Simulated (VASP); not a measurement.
Runs of VASP 6.6.1 on Cu2O. The structure is that of space group Pn-3m (No. 224), or close to it. The cells are those of the table. 

```csv
task,level,potentials or basis,U,cell,k mesh,cutoff (eV),smearing,tolerance level,purpose,passes,dipole correction,gap on the mesh (eV),pressure (GPa)
relaxation of cell and atoms,r2SCAN,"VASP PAW PBE potentials, release 64 (Cu, O)",-,"relaxed from a = 4.260 Å, 6 atoms",7 × 7 × 7,840,gaussian 0.03 eV,tight,cell,3,-,0.77,0.0
single point,r2SCAN+D4,"VASP PAW PBE potentials, release 64 (Cu, O)",-,"a = 4.202 Å, 6 atoms",6 × 6 × 6,660,fermi-dirac 0.05 eV,-,-,-,no,0.86,(b)
single point,r2SCAN+D4,"VASP PAW PBE potentials, release 64 (Cu, O)",-,"a = 4.344 Å, 6 atoms",6 × 6 × 6,660,fermi-dirac 0.05 eV,-,-,-,no,(d),-8.1
single point,r2SCAN+D4,"VASP PAW PBE potentials, release 64 (Cu, O)",-,"a = 4.288 Å, 6 atoms",6 × 6 × 6,660,fermi-dirac 0.05 eV,-,-,-,no,0.72,-4.2
single point,r2SCAN+D4,"VASP PAW PBE potentials, release 64 (Cu, O)",-,"a = 4.316 Å, 6 atoms",6 × 6 × 6,660,fermi-dirac 0.05 eV,-,-,-,no,0.68,-6.3
single point,LDA+U,"VASP PAW LDA potentials, release 64 (Cu, O)",Cu d U = 7.0 eV,"a = 4.217 Å, 6 atoms",6 × 6 × 6,600,fermi-dirac 0.05 eV,-,-,-,no,0.91,-7.3
single point,r2SCAN+D4,"VASP PAW PBE potentials, release 64 (Cu, O)",-,"a = 4.260 Å, 6 atoms",6 × 6 × 6,660,fermi-dirac 0.05 eV,-,-,-,no,0.77,(a)
single point,r2SCAN+D4,"VASP PAW PBE potentials, release 64 (Cu, O)",-,"a = 4.173 Å, 6 atoms",6 × 6 × 6,660,fermi-dirac 0.05 eV,-,-,-,no,0.92,7.2
single point,r2SCAN+D4,"VASP PAW PBE potentials, release 64 (Cu, O)",-,"a = 4.231 Å, 6 atoms",6 × 6 × 6,660,fermi-dirac 0.05 eV,-,-,-,no,0.81,(c)
```

Alike in all rows: no spin polarisation.

Task: Estimate the missing entries.

Result: (a) -1.8; (b) 3.8; (c) 0.8; (d) 0.64.

Caveats: the PAW data sets were made with another functional, which shifts forces and pressure a little (at least some runs); the cell stands under tension (at least some runs); the cell stands under pressure (at least some runs); an odd mesh through Γ misses points on the zone boundary, where band edges can lie (at least some runs).

Wall-clock times with 6 atoms in the input: LDA+U single point, 75 s on one MPI rank of Intel Xeon 8259CL; r2SCAN cell relaxation, 3.1 min on 8 MPI ranks of Intel Xeon 6975P-C (Granite Rapids); r2SCAN+D4 single point (7 runs), 4.9 to 5.9 min each on one MPI rank of Intel Xeon 8259CL. Launch command of the longest: `mpirun -np 1 vasp_std > vasp.out`. Each time covers all that its run computed. The hosts were shared with other jobs.
